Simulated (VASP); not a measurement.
A run of VASP 6.6.1 is set up as follows.

INCAR

```
ALGO = Normal
EDIFF = 1E-6
ENCUT = 520
GGA = PE
ISIF = 2
ISMEAR = 0
LASPH = True
LCHARG = False
LREAL = False
LWAVE = False
NBANDS = 18
NELM = 60
PREC = Accurate
SIGMA = 0.01
```

The input KPOINTS:

```
k-points
0
Gamma
  6 6 6
```

Contents of POSCAR:

```
Li2ICl
1.0
    1.9948281374      1.1517145621      6.4563592607
   -1.9948281374      1.1517145621      6.4563592607
    0.0000000000     -2.3034291243      6.4563592607
Cl I Li
1 1 2
Direct
    1.0000000000      0.0000000000      0.0000000000
    0.5000000000      0.5000000000      0.5000000000
    0.2601449346      0.2601449346      0.2601449346
    0.7398550654      0.7398550654      0.7398550654
```

Potentials or basis: VASP PAW PBE potentials, release 64 (Cl, I, Li_sv).

The run is started by

```sh
$ cat potpaw_PBE.64/Cl/POTCAR potpaw_PBE.64/I/POTCAR potpaw_PBE.64/Li_sv/POTCAR > POTCAR
$ mpirun -np 1 vasp_std > vasp.out
```

(1) Estimate the band gap on the k mesh.

## Answers

(1) 3.40 eV.

Caveat: spin-orbit coupling is left out, which moves the levels of the heavy elements.

Time and hardware: the PBE single point behind this (4 atoms in its input) needed 92 s of wall time on one MPI rank of Intel Xeon 8481C. The host was shared, so the time is rough.
